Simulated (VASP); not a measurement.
# Nb4GaSe8 (F-43m) in VASP: single point with LDA

Aim: the single point of Nb4GaSe8 with LDA.

All numbers are computed with VASP 6.6.1; they aren't measurements. Logs are shortened: lines on timing, memory, paths and dates and some standing lists are left out, and cuts for length are marked.

## 1. The cell of the first run

Symmetry: F-43m, No. 216, cubic system. The conventional cell has a = 10.420 Å, b = 10.420 Å, c = 10.420 Å, α = 90.00°, β = 90.00°, γ = 90.00°. Within 3.3 Å of Nb (site symmetry 3m) lie 6 Se at 2.53 to 2.77 Å and 3 Nb at 3.04 Å. Within 3.2 Å of Ga (site symmetry -43m) lie 4 Se at 2.43 Å. Se (site symmetry 3m) has 3 Nb at 2.53 Å within 3.3 Å. Se (site symmetry 3m) has 1 Ga at 2.43 Å and 3 Nb at 2.77 Å within 3.2 Å.

## 2. Single point, LDA

Contents of INCAR:

```
SYSTEM = Nb4GaSe8
  PREC = Accurate
  ENCUT = 520
  EDIFF = 1E-6
  ISMEAR = 1
  SIGMA = 0.1
  LREAL = .FALSE.
  LASPH = .TRUE.
  NELM = 60
  ALGO = Normal
  ISIF = 2
  LWAVE = .FALSE.
  LCHARG = .FALSE.
  NBANDS = 68
```

Contents of KPOINTS:

```
Automatic mesh
0
G
  3 3 3
  0 0 0
```

Contents of POSCAR:

```
Nb4GaSe8
1.0
    0.0000000000      5.2100000000      5.2100000000
    5.2100000000      0.0000000000      5.2100000000
    5.2100000000      5.2100000000      0.0000000000
Nb Ga Se
4 1 8
Direct
    0.3969000000      0.3969000000      0.3969000000
    0.8093000000      0.3969000000      0.3969000000
    0.3969000000      0.3969000000      0.8093000000
    0.3969000000      0.8093000000      0.3969000000
    0.0000000000      0.0000000000      0.0000000000
    0.6357000000      0.6357000000      0.6357000000
    0.0929000000      0.6357000000      0.6357000000
    0.6357000000      0.6357000000      0.0929000000
    0.6357000000      0.0929000000      0.6357000000
    0.1344000000      0.1344000000      0.1344000000
    0.5968000000      0.1344000000      0.1344000000
    0.1344000000      0.1344000000      0.5968000000
    0.1344000000      0.5968000000      0.1344000000
```

Potentials or basis: VASP PAW LDA potentials, release 64 (Nb_sv, Ga_d, Se).

Launch:

```
> cat potpaw_LDA.64/Nb_sv/POTCAR potpaw_LDA.64/Ga_d/POTCAR potpaw_LDA.64/Se/POTCAR > POTCAR
> mpirun -np 1 vasp_std > vasp.out
```

OUTCAR:

```text
SYSTEM = Nb4GaSe8
   PREC = Accurate
   ENCUT = 520
   EDIFF = 1E-6
   ISMEAR = 1
   LREAL = .FALSE.
   LASPH = .TRUE.
   NELM = 60
   ISIF = 2

 ion  position               nearest neighbor table
   1  0.397  0.397  0.397-   7 2.53   8 2.53   9 2.53  11 2.77  12 2.77  13 2.77   2 3.04   3 3.04
                             4 3.04
   2  0.809  0.397  0.397-   6 2.53   8 2.53   9 2.53  12 2.77  13 2.77  10 2.77   1 3.04   3 3.04
                             4 3.04
   3  0.397  0.397  0.809-   6 2.53   7 2.53   9 2.53  11 2.77  13 2.77  10 2.77   1 3.04   2 3.04
                             4 3.04
   4  0.397  0.809  0.397-   6 2.53   7 2.53   8 2.53  11 2.77  12 2.77  10 2.77   1 3.04   2 3.04
                             3 3.04
   5  0.000  0.000  0.000-  12 2.43  11 2.43  10 2.43  13 2.43
   6  0.636  0.636  0.636-   2 2.53   3 2.53   4 2.53
   7  0.093  0.636  0.636-   1 2.53   3 2.53   4 2.53
   8  0.636  0.636  0.093-   1 2.53   2 2.53   4 2.53
   9  0.636  0.093  0.636-   1 2.53   2 2.53   3 2.53
  10  0.134  0.134  0.134-   5 2.43   3 2.77   4 2.77   2 2.77
  11  0.597  0.134  0.134-   5 2.43   4 2.77   3 2.77   1 2.77
  12  0.134  0.134  0.597-   5 2.43   4 2.77   2 2.77   1 2.77
  13  0.134  0.597  0.134-   5 2.43   3 2.77   2 2.77   1 2.77

  LATTYP: Found a face centered cubic cell.
 ALAT       =    10.4200000000

  Lattice vectors:

 A1 = (   0.0000000000,   5.2100000000,   5.2100000000)
 A2 = (   5.2100000000,   0.0000000000,   5.2100000000)
 A3 = (   5.2100000000,   5.2100000000,   0.0000000000)

Analysis of symmetry for initial positions (statically):
=====================================================================
 Subroutine PRICEL returns:
 Original cell was already a primitive cell.

 Routine SETGRP: Setting up the symmetry group for a
 face centered cubic supercell.

 Subroutine GETGRP returns: Found 24 space group operations
 (whereof 24 operations were pure point group operations)
 out of a pool of 48 trial point group operations.

The static configuration has the point symmetry T_d .

Analysis of symmetry for dynamics (positions and initial velocities):
=====================================================================
 Subroutine PRICEL returns:
 Original cell was already a primitive cell.

 Routine SETGRP: Setting up the symmetry group for a
 face centered cubic supercell.

 Subroutine GETGRP returns: Found 24 space group operations
 (whereof 24 operations were pure point group operations)
 out of a pool of 48 trial point group operations.

The dynamic configuration has the point symmetry T_d .

 Subroutine INISYM returns: Found 24 space group operations
[... 113 lines left out ...]
   ISMEAR =     1;   SIGMA  =   0.10  broadening in eV -4-tet -1-fermi 0-gaus
   EFERMI_NEDOS =   21; number of points for ismear=-14 and -15
   IALGO  =     38    algorithm
   IMIX   =      4    mixing-type and parameters
     AMIX     =   0.40;   BMIX     =  1.00
     AMIX_MAG =   1.60;   BMIX_MAG =  1.00
  volume/ion in A,a.u.               =      21.76       146.82
  Fermi-wavevector in a.u.,A,eV,Ry     =   1.205739  2.278516 19.780234  1.453806
  Thomas-Fermi vector in A             =   2.341426
   LORBIT       =      0    0 simple, 1 ext, 2 COOP (PROOUT), +10 PAW based schemes
   GGA     = CA    functional components
   LHFCALC =     F    Hartree Fock is set to
   AEXX    =    0.0000 exact exchange contribution
   IVDW    =     0    specifies the selected vdW correction
   LEPSILON=     F    determine dielectric tensor
   LRPA    =     F    only Hartree local field effects (RPA)
 non-spin polarized calculation
 Methfessel and Paxton  Order N= 1 SIGMA  =   0.10
  energy-cutoff  :      520.00
  volume of cell :      282.84
 maximum number of plane-waves:      7631
   NGX = 27   NGY = 27   NGZ = 27

 number of electron     113.0000020 magnetization

 Free energy of the ion-electron system (eV)
  ---------------------------------------------------
  ext. energy  EPLUGINS =         0.00000000
  ---------------------------------------------------
  free energy    TOTEN  =       -92.85869015 eV

  energy without entropy =      -92.85746778  energy(sigma->0) =      -92.85828269

 E-fermi :   6.0325     XC(G=0): -10.5802

 val. band max:        6.0137968715   @ k =  -0.3333   0.3333   0.0000
 cond. band min:       6.1043917398   @ k =   0.0000   0.0000   0.0000
 fundamental gap:      0.0905948683
 Fermi energy:         6.0324559206

 k-point     1 :       0.0000    0.0000    0.0000
  band No.  band energies     occupation
      1     -49.0303      2.00000
      2     -48.9734      2.00000
      3     -48.9734      2.00000
      4     -48.9734      2.00000
      5     -25.6303      2.00000
      6     -25.3913      2.00000
[... 273 lines left out ...]
     67       8.5814      0.00000
     68       8.6092      0.00000

------------------------ aborting loop because EDIFF is reached ----------------------------------------

  FORCE on cell =-STRESS in cart. coord.  units (eV):
  Direction    XX          YY          ZZ          XY          YZ          ZX
  --------------------------------------------------------------------------------------
  -------------------------------------------------------------------------------------
  Total       -6.6703440     -6.6703440     -6.6703440      0.0000000     -0.0000000     -0.0000000
  in kB      -37.7846711    -37.7846711    -37.7846711      0.0000000     -0.0000000     -0.0000000
  external PRESSURE =     -37.7846711 kB  Pullay stress =       0.0000000 kB

 VOLUME and BASIS-vectors are now :
 -----------------------------------------------------------------------------
  energy-cutoff  :      520.00
  volume of cell :      282.84
      direct lattice vectors                 reciprocal lattice vectors
     0.000000000  5.210000000  5.210000000    -0.095969290  0.095969290  0.095969290
     5.210000000  0.000000000  5.210000000     0.095969290 -0.095969290  0.095969290
     5.210000000  5.210000000  0.000000000     0.095969290  0.095969290 -0.095969290

 POSITION                                       TOTAL-FORCE (eV/Angst)
 -----------------------------------------------------------------------------------
      4.13570      4.13570      4.13570         0.079122      0.079122      0.079122
      4.13570      6.28430      6.28430         0.079122     -0.079122     -0.079122
      6.28430      6.28430      4.13570        -0.079122     -0.079122      0.079122
      6.28430      4.13570      6.28430        -0.079122      0.079122     -0.079122
      0.00000      0.00000      0.00000         0.000000      0.000000      0.000000
      6.62399      6.62399      6.62399        -0.204045     -0.204045     -0.204045
      6.62399      3.79601      3.79601        -0.204045      0.204045      0.204045
      3.79601      3.79601      6.62399         0.204045      0.204045     -0.204045
      3.79601      6.62399      3.79601         0.204045     -0.204045      0.204045
      1.40045      1.40045      1.40045         0.131885      0.131885      0.131885
      1.40045      3.80955      3.80955         0.131885     -0.131885     -0.131885
      3.80955      3.80955      1.40045        -0.131885     -0.131885      0.131885
      3.80955      1.40045      3.80955        -0.131885      0.131885     -0.131885
 -----------------------------------------------------------------------------------
    total drift:                               -0.000001     -0.000001     -0.000001

  FREE ENERGIE OF THE ION-ELECTRON SYSTEM (eV)
  ---------------------------------------------------
  free  energy   TOTEN  =       -92.8586901476 eV

  energy  without entropy=      -92.8574677768  energy(sigma->0) =      -92.85828269
```

stdout:

```text
POSCAR found type information on POSCAR NbGaSe
 POSCAR found :  3 types and      13 ions
 scaLAPACK will be used
 LDA part: xc-table for (Slater(with rela. corr.)+CA(PZ))
 , standard interpolation
 POSCAR, INCAR and KPOINTS ok, starting setup
 FFT: planning ... GRIDC
 FFT: planning ... GRID_SOFT
 FFT: planning ... GRID
 WAVECAR not read
 entering main loop
```

It took 83 s on 1 thread of Intel Xeon 6975P-C (Granite Rapids), shared host; peak memory 0.36 GiB.

What came out:

| Property | Result |
| --- | --- |
| Free energy | -92.8587 eV |
| Pressure | -3.8 GPa |
| Largest force | 0.353 eV/Å |

Forces in eV/Å, atoms in the order of the input:
```
Nb   0.079  0.079  0.079
Nb   0.079 -0.079 -0.079
Nb  -0.079 -0.079  0.079
Nb  -0.079  0.079 -0.079
Ga   0.000  0.000  0.000
Se  -0.204 -0.204 -0.204
Se  -0.204  0.204  0.204
Se   0.204  0.204 -0.204
Se   0.204 -0.204  0.204
Se   0.132  0.132  0.132
Se   0.132 -0.132 -0.132
Se  -0.132 -0.132  0.132
Se  -0.132  0.132 -0.132
```
